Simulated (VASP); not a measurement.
Set up this calculation in VASP 6.6.1, as the native input.

| Item | Value |
| --- | --- |
| Task | relaxation of cell and atoms |
| Functional | PBEsol |
| Potentials or basis | VASP PAW PBE potentials, release 64 (Hf_pv) |
| Cutoff | 500 eV |
| k mesh | 18 × 18 × 18 |
| Occupations | gaussian, width 0.1 eV |
| Spin | no spin polarisation |
| Target pressure | 30 GPa |
| Dipole correction | no |
| Further INCAR settings | ALGO = Normal; EDIFF = 1e-07; IBRION = 2; EDIFFG = -0.004; NSW = 70; ISIF = 3 |

The structure of Hf lies in POSCAR:

```
Hf
1.0
   -1.5829568800      1.5829568800      1.5829568800
    1.5829568800     -1.5829568800      1.5829568800
    1.5829568800      1.5829568800     -1.5829568800
Hf
1
Direct
    0.0000000000      0.0000000000      0.0000000000
```

This isn't the form of Hf at room conditions, which is hcp.

These files were run (other wordings do the same):

INCAR

```
SYSTEM = Hf
PREC = Accurate ; ENCUT = 500
EDIFF = 1E-7 ; ISMEAR = 0
SIGMA = 0.1 ; LREAL = .False.
LASPH = .True. ; NELM = 120
ALGO = Normal ; ISIF = 3
LWAVE = .False. ; LCHARG = .False.
GGA = PS ; IBRION = 2
NSW = 70 ; EDIFFG = -0.004
PSTRESS = 300.0 ; GGA_COMPAT = .False.
NELMIN = 4
```

KPOINTS

```
regular mesh
0
Gamma
  18 18 18
  0 0 0
```

Potentials or basis: VASP PAW PBE potentials, release 64 (Hf_pv).

Command:

```sh
$ cat potpaw_PBE.64/Hf_pv/POTCAR > POTCAR
$ mpirun -np 1 vasp_std > vasp.out
```

It gave:

```yaml
Relaxed_volume: 17.28 Å³/atom
Relaxed_cell: a = 2.821 Å, b = 2.821 Å, c = 2.821 Å, α = 109.47°, β = 109.47°, γ = 109.47°
Space_group_after_relaxing_to_0.1_Å: Im-3m (No. 229)
Energy_change_on_relaxing_the_run_minimises_the_enthalpy: -347.1 meV/atom
Ionic_steps: 17
Pressure_after_relaxing: 30.0 GPa
Band_gap_on_the_k_mesh: zero (bands 5 and 6 overlap by 2.62 eV)
```

Caveat: the cell is relaxed towards a set pressure, so the run minimises the enthalpy, not the energy; the PAW data sets were made with another functional, which shifts forces and pressure a little; spin-orbit coupling is left out, which moves the levels of the heavy elements.

It took 2.5 min on 1 thread of Intel Xeon 8481C, on a shared host, peak memory 0.15 GiB.
